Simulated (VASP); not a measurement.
Wanted: the native input for a VASP 6.6.1 run.

| Quantity | Value |
| --- | --- |
| Task | single point |
| Functional | PBE |
| Potentials or basis | VASP PAW PBE potentials, release 64 (Cm, I) |
| Cutoff | 520 eV |
| k mesh | 8 × 8 × 8 |
| Occupations | gaussian, width 0.05 eV |
| Spin | collinear spin |
| Starting moments | [7.46, 0.0, 0.0, 0.0] μB |
| Dipole correction | no |
| Further INCAR settings | ALGO = Normal; EDIFF = 1e-07; NBANDS = 32 |

The structure of CmI3 lies in POSCAR:

```
CmI3
1.0
    0.0000000000      3.9888780124      3.9888780124
    3.9888780124      0.0000000000      3.9888780124
    3.9888780124      3.9888780124      0.0000000000
Cm I
1 3
Direct
    0.0000000000      0.0000000000      0.0000000000
    0.5000000000      0.5000000000      0.5000000000
    0.2500000000      0.2500000000      0.2500000000
    0.7500000000      0.7500000000      0.7500000000
```

One way to write it, as run:

INCAR

```
PREC = Accurate
ENCUT = 520
EDIFF = 1E-7
ISMEAR = 0
SIGMA = 0.05
LREAL = False
LASPH = True
NELM = 150
ALGO = Normal
ISIF = 2
LWAVE = False
LCHARG = False
ISPIN = 2
MAGMOM = 7.46 0 0 0
LORBIT = 11
LMAXMIX = 6
GGA = PE
NBANDS = 32
```

KPOINTS

```
Automatic mesh
0
Gamma
  8 8 8
```

Potentials or basis: VASP PAW PBE potentials, release 64 (Cm, I).

Run with:

```sh
$ cat potpaw_PBE.64/Cm/POTCAR potpaw_PBE.64/I/POTCAR > POTCAR
$ mpirun -np 1 vasp_std > vasp.out
```

Results of the run:

* Pressure: 2.3 GPa
* Net moment: 1.24 μB per cell
* Site moments: Cm +1.30; I -0.08, -0.01 (each value once) μB
* Valence electrons inside the program's atomic spheres: Cm 16.09; I 4.31, 4.30 (each value once)

Caveat: the magnetic or orbital state may not be the lowest.

Run time: 14 min on 1 thread of AMD EPYC 9R45 96-Core Processor (Zen 5), on a shared host, peak memory 0.42 GiB.
